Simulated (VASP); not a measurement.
Hf: relaxation of cell and atoms with PBEsol

Crystal: Hf.

```
Hf
1.0
    -1.62948    1.62948    1.62948
     1.62948   -1.62948    1.62948
     1.62948    1.62948   -1.62948
Hf
1
Direct
  0.00000 0.00000 0.00000
```

This isn't the form of Hf at room conditions, which is hcp.

- Program: VASP 6.6.1
- Task: relaxation of cell and atoms
- Functional: PBEsol
- Potentials or basis: VASP PAW PBE potentials, release 64 (Hf_pv)
- Cutoff: 500 eV
- k mesh: 18 × 18 × 18
- Occupations: gaussian, width 0.1 eV
- Spin: no spin polarisation
- Target pressure: 30 GPa
- Dipole correction: no
- Further INCAR settings: ALGO = Normal; EDIFF = 1e-07; IBRION = 2; EDIFFG = -0.004; NSW = 70; ISIF = 3

```
Relaxed volume                                             : 17.29 Å³/atom
Relaxed cell                                               : a = 2.821 Å, b = 2.821 Å, c = 2.821 Å, α = 109.47°, β = 109.47°, γ = 109.47°
Space group after relaxing (to 0.1 Å)                      : Im-3m (No. 229)
Energy change on relaxing (the run minimises the enthalpy) : +3.8 meV/atom
Ionic steps                                                : 3
Pressure after relaxing                                    : 30.0 GPa
Band gap on the k mesh                                     : zero (bands 5 and 6 overlap by 2.62 eV)
```

Step by step:
| step | energy change (eV) | largest force (eV/Å) | pressure (GPa) | volume (Å³) |
| --- | --- | --- | --- | --- |
| 1 | 0.0000 | 0.0000 | 29.77 | 17.31 |
| 2 | 0.0118 | 0.0000 | 30.49 | 17.24 |
| 3 | 0.0038 | 0.0000 | 30.00 | 17.29 |

Final structure:
```xyz
1
Lattice="-1.6288 1.6288 1.6288 1.6288 -1.6288 1.6288 1.6288 1.6288 -1.6288" Properties=species:S:1:pos:R:3 pbc="T T T"
Hf    0.0000    0.0000    0.0000
```

Levels at points of the mesh, in eV from the Fermi level:
```csv
k point,band 2,band 3,band 4,band 5,band 6,band 7,band 8,band 9
"(0.00, 0.00, 0.00)",-28.77,-28.77,-7.79,1.65,1.65,1.65,5.25,5.25
"(0.50, 0.00, 0.00)",-29.35,-28.80,-4.30,-1.10,2.48,5.29,6.57,10.18
"(0.50, 0.50, 0.50)",-30.03,-30.03,-3.91,-3.91,8.93,8.93,8.93,9.68
```

Wall time 42 s on 1 thread of Intel Xeon 8481C, with other jobs on the host, peak memory 0.17 GiB.

Caveat: the cell is relaxed towards a set pressure, so the run minimises the enthalpy, not the energy; the PAW data sets were made with another functional, which shifts forces and pressure a little; spin-orbit coupling is left out, which moves the levels of the heavy elements.
